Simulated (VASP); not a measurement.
Here is a VASP 6.6.1 calculation.

Contents of INCAR:

```
PREC = Accurate
ENCUT = 500
EDIFF = 1E-6
ISMEAR = 0
SIGMA = 0.15
LREAL = False
LASPH = True
NELM = 120
ALGO = Normal
ISIF = 2
LWAVE = False
LCHARG = True
GGA = PE
LELF = True
LVHAR = True
NBANDS = 46
GGA_COMPAT = False
```

KPOINTS

```
regular mesh
0
Gamma
  2 2 2
```

POSCAR

```
ZnCd3Se3S
1.0
    2.8701378515      1.6570748612      5.7874069521
   -2.8701378515      1.6570748612      5.7874069521
    0.0000000000     -3.3141497224      5.7874069521
Zn Cd Se S
1 3 3 1
Direct
    0.5000000000      0.5000000000      0.5000000000
    0.0000000000      0.0000000000      0.5000000000
    0.5000000000      0.0000000000      0.0000000000
    0.0000000000      0.5000000000      0.0000000000
    0.5000000000      0.5000000000      0.0000000000
    0.0000000000      0.5000000000      0.5000000000
    0.5000000000      0.0000000000      0.5000000000
    0.0000000000      0.0000000000      0.0000000000
```

Potentials or basis: VASP PAW PBE potentials, release 64 (Zn, Cd, Se, S).

Command:

```bash
$ cat potpaw_PBE.64/Zn/POTCAR potpaw_PBE.64/Cd/POTCAR potpaw_PBE.64/Se/POTCAR potpaw_PBE.64/S/POTCAR > POTCAR
$ mpirun -np 1 vasp_std > vasp.out
```

**Question.** What does it give for the pressure?

**Answer.** 0.2 GPa.

**Question.** Predict the band gap on the k mesh.

**Answer.** Zero (bands 36 and 37 overlap by 1.86 eV).

Stress tensor (GPa, compression positive):
```
0.15 0.00 0.00
0.00 0.15 0.00
0.00 0.00 0.42
```

Caveat: the k points lie up to 0.66 Å⁻¹ apart, too coarse for converged energies and pressures of a metal.

The PBE single point behind this (8 atoms in its input) took 51 s on one MPI rank of Intel Xeon 8481C. The host was shared with other jobs.
